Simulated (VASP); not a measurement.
# Na (P6_3/mmc) in VASP: further runs, part 2 of 2

VASP 6.6.1. The steps go on from the part before.

**4. Single point, RPBE (44.29 Å³/atom)**

This run uses another cell than the first one, of 44.29 Å³/atom.

INCAR reads:

```
ALGO     = Normal         # electronic algorithm
EDIFF    = 1E-6           # SCF threshold, eV
ENCUT    = 520            # plane-wave cutoff, eV
GGA      = RP             # functional
ISIF     = 2              # what is computed and relaxed
ISMEAR   = -1             # smearing method
LASPH    = T              # aspherical terms in the spheres
LCHARG   = F              # write CHGCAR
LREAL    = F              # projectors in reciprocal space
LWAVE    = F              # write WAVECAR
NBANDS   = 14             # bands
NELM     = 100            # most SCF steps
PREC     = Accurate       # precision mode
SIGMA    = 0.1            # smearing width, eV
```

KPOINTS reads:

```
k-points
0
Gamma
  11 11 6
```

POSCAR reads:

```
Na
1.0
    3.9713243042      0.0000000000      0.0000000000
   -1.9856621521      3.4392677341      0.0000000000
    0.0000000000      0.0000000000      6.4855141060
Na
2
Direct
    0.3333333333      0.6666666667      0.2500000000
    0.6666666667      0.3333333333      0.7500000000
```

Potentials or basis: VASP PAW PBE potentials, release 64 (Na_pv).

Run with:

```
$ cat potpaw_PBE.64/Na_pv/POTCAR > POTCAR
$ mpirun -np 1 vasp_std > vasp.out
```

OUTCAR:

```text
EDIFF = 1E-6
   ENCUT = 520
   GGA = RP
   ISIF = 2
   ISMEAR = -1
   LASPH = T
   LREAL = F
   NELM = 100
   PREC = Accurate

 ion  position               nearest neighbor table
   1  0.333  0.667  0.250-
   2  0.667  0.333  0.750-

  LATTYP: Found a hexagonal cell.
 ALAT       =     3.9713243042
 C/A-ratio  =     1.6330859958

  Lattice vectors:

 A1 = (   3.9713243042,   0.0000000000,   0.0000000000)
 A2 = (  -1.9856621521,   3.4392677341,   0.0000000000)
 A3 = (   0.0000000000,   0.0000000000,   6.4855141060)

Analysis of symmetry for initial positions (statically):
=====================================================================
 Subroutine PRICEL returns:
 Original cell was already a primitive cell.

 Routine SETGRP: Setting up the symmetry group for a
 hexagonal supercell.

 Subroutine GETGRP returns: Found 24 space group operations
 (whereof 12 operations were pure point group operations)
 out of a pool of 24 trial point group operations.

The static configuration has the point symmetry D_3d.
 The point group associated with its full space group is D_6h.

Analysis of symmetry for dynamics (positions and initial velocities):
=====================================================================
 Subroutine PRICEL returns:
 Original cell was already a primitive cell.

 Routine SETGRP: Setting up the symmetry group for a
 hexagonal supercell.

 Subroutine GETGRP returns: Found 24 space group operations
 (whereof 12 operations were pure point group operations)
 out of a pool of 24 trial point group operations.

The dynamic configuration has the point symmetry D_3d.
 The point group associated with its full space group is D_6h.

 Subroutine INISYM returns: Found 24 space group operations
 (whereof 12 operations are pure point group operations),
 and found     1 'primitive' translations

----------------------------------------------------------------------------------------

                                     Primitive cell

  volume of cell :      88.5821

  direct lattice vectors                    reciprocal lattice vectors
     3.971324304  0.000000000  0.000000000     0.251805172  0.145379784  0.000000000
    -1.985662152  3.439267734  0.000000000     0.000000000  0.290759568  0.000000000
     0.000000000  0.000000000  6.485514106     0.000000000  0.000000000  0.154189781

  length of vectors
     3.971324304  3.971324304  6.485514106     0.290759568  0.290759568  0.154189781

  position of ions in fractional coordinates (direct lattice)
     0.333333333  0.666666667  0.250000000
     0.666666667  0.333333333  0.750000000

  ion indices of the primitive-cell ions
   primitive index   ion index
                 1           1
                 2           2

----------------------------------------------------------------------------------------

 KPOINTS: k-points

Automatic generation of k-mesh.
 Grid dimensions read from file:
 generate k-points for:   11   11    6

 Generating k-lattice:

  Cartesian coordinates                     Fractional coordinates (reciprocal lattice)
[... 22 lines left out ...]
  0.454545 -0.000000  0.000000      6.000000
[... 16 lines left out ...]
  0.090909  0.090909  0.166667     12.000000
  0.181818  0.090909  0.166667     24.000000
 [... further k-points ...]
   k-points           NKPTS =     64   k-points in BZ     NKDIM =     64   number of bands    NBANDS=     14
   number of dos      NEDOS =    301   number of ions     NIONS =      2
   total plane-waves  NPLWV =  43200
   dimension x,y,z NGX =    30 NGY =   30 NGZ =   48
   dimension x,y,z NGXF=    60 NGYF=   60 NGZF=   96
   ions per type =               2
   NGX,Y,Z   is equivalent  to a cutoff of  12.56, 12.56, 12.30 a.u.
   NGXF,Y,Z  is equivalent  to a cutoff of  25.12, 25.12, 24.61 a.u.
 SYSTEM =  unknown system
   PREC   = accura    normal or accurate (medium, high low for compatibility)
   ISTART =      0    job   : 0-new  1-cont  2-samecut
   ICHARG =      2    charge: 1-file 2-atom 10-const
   ISPIN  =      1    spin polarized calculation?
   LNONCOLLINEAR =      F non collinear calculations
   LSORBIT =      F    spin-orbit coupling
   LASPH  =      T    aspherical Exc in radial PAW
   ENCUT  =  520.0 eV  38.22 Ry    6.18 a.u.   7.38  7.38 12.06*2*pi/ulx,y,z
   NELM   =    100;   NELMIN=  2; NELMDL= -5     # of ELM steps
   EDIFF  = 0.1E-05   stopping-criterion for ELM
   LREAL  =      F    real-space projection
   EDIFFG = 0.1E-04   stopping-criterion for IOM
   NSW    =      0    number of steps for IOM
   IBRION =     -1    ionic relax: 0-MD 1-quasi-New 2-CG
   NFREE  =      0    steps in history (QN), initial steepest desc. (CG)
   ISIF   =      2    stress and relaxation
   ISYM   =      2    0-nonsym 1-usesym 2-fastsym
   POTIM  = 0.5000    time-step for ionic-motion
   TEBEG  =    0.0;   TEEND  =   0.0 temperature during run
   PSTRESS=    0.0 pullay stress
   NELECT =      14.0000    total number of electrons
   NUPDOWN=      -1.0000    fix difference up-down
   EMIN   =  10.00;   EMAX   =-10.00  energy-range for DOS
   EFERMI =   0.00;   METHOD = LEGACY
   ISMEAR =    -1;   SIGMA  =   0.10  broadening in eV -4-tet -1-fermi 0-gaus
   EFERMI_NEDOS =   21; number of points for ismear=-14 and -15
   IALGO  =     38    algorithm
   IMIX   =      4    mixing-type and parameters
     AMIX     =   0.40;   BMIX     =  1.00
     AMIX_MAG =   1.60;   BMIX_MAG =  1.00
  volume/ion in A,a.u.               =      44.29       298.89
  Fermi-wavevector in a.u.,A,eV,Ry     =   0.885120  1.672635 10.659318  0.783438
  Thomas-Fermi vector in A             =   2.006111
   LORBIT       =      0    0 simple, 1 ext, 2 COOP (PROOUT), +10 PAW based schemes
   GGA     = RP    functional components
   LHFCALC =     F    Hartree Fock is set to
   AEXX    =    0.0000 exact exchange contribution
   IVDW    =     0    specifies the selected vdW correction
   LEPSILON=     F    determine dielectric tensor
   LRPA    =     F    only Hartree local field effects (RPA)
 non-spin polarized calculation
  energy-cutoff  :      520.00
  volume of cell :       88.58
 maximum number of plane-waves:      2424
 NGX is ok and might be reduce to    30

 number of electron      14.0000012 magnetization

 Free energy of the ion-electron system (eV)
  ---------------------------------------------------
  ext. energy  EPLUGINS =         0.00000000
  ---------------------------------------------------
  free energy    TOTEN  =        -2.38622129 eV

  energy without entropy =       -2.34795441  energy(sigma->0) =       -2.36708785

 E-fermi :  -0.0254     XC(G=0):  -5.9574

 val. band max:       -0.0397396875   @ k =   0.1818  -0.0000   0.1667
 cond. band min:      -0.0066832947   @ k =   0.2727   0.2727   0.1667
 fundamental gap:      0.0330563928
 Fermi energy:        -0.0253516322

 k-point     1 :       0.0000    0.0000    0.0000
  band No.  band energies     occupation
      1     -25.0952      2.00000
      2     -25.0805      2.00000
      3     -25.0804      2.00000
      4     -25.0779      2.00000
      5     -25.0779      2.00000
      6     -25.0774      2.00000
      7      -2.9540      2.00000
      8       0.4877      0.01175
      9       0.7810      0.00063
     10       8.9909      0.00000
     11       8.9909      0.00000
     12       9.1956      0.00000
     13       9.1956      0.00000
     14       9.4521      0.00000
[... 377 lines left out ...]
      1     -25.0918      2.00000
      2     -25.0858      2.00000
      3     -25.0851      2.00000
      4     -25.0822      2.00000
      5     -25.0797      2.00000
      6     -25.0791      2.00000
      7      -2.1015      2.00000
      8       0.2678      0.10124
      9       2.5857      0.00000
     10       4.7281      0.00000
     11       5.7992      0.00000
     12       6.9922      0.00000
     13       8.0014      0.00000
     14       8.8891      0.00000

 [... further k-points ...]

------------------------ aborting loop because EDIFF is reached ----------------------------------------

  FORCE on cell =-STRESS in cart. coord.  units (eV):
  Direction    XX          YY          ZZ          XY          YZ          ZX
  --------------------------------------------------------------------------------------
  -------------------------------------------------------------------------------------
  Total       -0.3733130     -0.3733130     -0.3194039      0.0000000      0.0000000      0.0000000
  in kB       -6.7520856     -6.7520856     -5.7770353      0.0000000      0.0000000      0.0000000
  external PRESSURE =      -6.4270688 kB  Pullay stress =       0.0000000 kB

 VOLUME and BASIS-vectors are now :
 -----------------------------------------------------------------------------
  energy-cutoff  :      520.00
  volume of cell :       88.58
      direct lattice vectors                 reciprocal lattice vectors
     3.971324304  0.000000000  0.000000000     0.251805172  0.145379784  0.000000000
    -1.985662152  3.439267734  0.000000000     0.000000000  0.290759568  0.000000000
     0.000000000  0.000000000  6.485514106     0.000000000  0.000000000  0.154189781

 POSITION                                       TOTAL-FORCE (eV/Angst)
 -----------------------------------------------------------------------------------
     -0.00000      2.29285      1.62138        -0.000000     -0.000000      0.000000
      1.98566      1.14642      4.86414         0.000000      0.000000      0.000000
 -----------------------------------------------------------------------------------
    total drift:                                0.000000     -0.000000      0.000000

  FREE ENERGIE OF THE ION-ELECTRON SYSTEM (eV)
  ---------------------------------------------------
  free  energy   TOTEN  =        -2.3862212944 eV

  energy  without entropy=       -2.3479544092  energy(sigma->0) =       -2.36708785
```

Run time: 44 s. Hardware: 1 thread of Oxide Virtual Turin-like, shared host; peak memory 0.18 GiB.

What came out:

```
Free energy            : -2.3862 eV
Pressure               : -0.6 GPa
Band gap on the k mesh : zero (bands 7 and 8 overlap by 3.63 eV)
```

Levels at points of the mesh, in eV from the Fermi level:
| k point | band 4 | band 5 | band 6 | band 7 | band 8 | band 9 | band 10 | band 11 |
| --- | --- | --- | --- | --- | --- | --- | --- | --- |
| (0.00, 0.00, 0.00) | -25.05 | -25.05 | -25.05 | -2.93 | 0.51 | 0.81 | 9.02 | 9.02 |
| (0.00, 0.00, 0.50) | -25.05 | -25.05 | -25.05 | -2.02 | -2.02 | 4.95 | 4.95 | 9.58 |

Caveat: the PAW data sets were made with another functional, which shifts forces and pressure a little.

**5. Summary**

```tsv
cell	gap on the mesh (eV)	pressure (GPa)
a = 3.874, b = 3.874, c = 6.327 Å, angles 90.0, 90.0, 120.0°, 2 atoms	none	-0.2
a = 3.923, b = 3.923, c = 6.407 Å, angles 90.0, 90.0, 120.0°, 2 atoms	none	-0.5
a = 3.971, b = 3.971, c = 6.486 Å, angles 90.0, 90.0, 120.0°, 2 atoms	none	-0.6
```

Alike in all rows: task single point; level RPBE; potentials or basis VASP PAW PBE potentials, release 64 (Na_pv); no spin polarisation; k mesh 11 × 11 × 6; cutoff (eV) 520; smearing fermi-dirac 0.1 eV.

Caveats: the PAW data sets were made with another functional, which shifts forces and pressure a little.

Total energies depend on the potentials used, so only differences within one code and one set of settings carry meaning.

The gap in the log of VASP goes by the Fermi energy; the results here count the filled bands.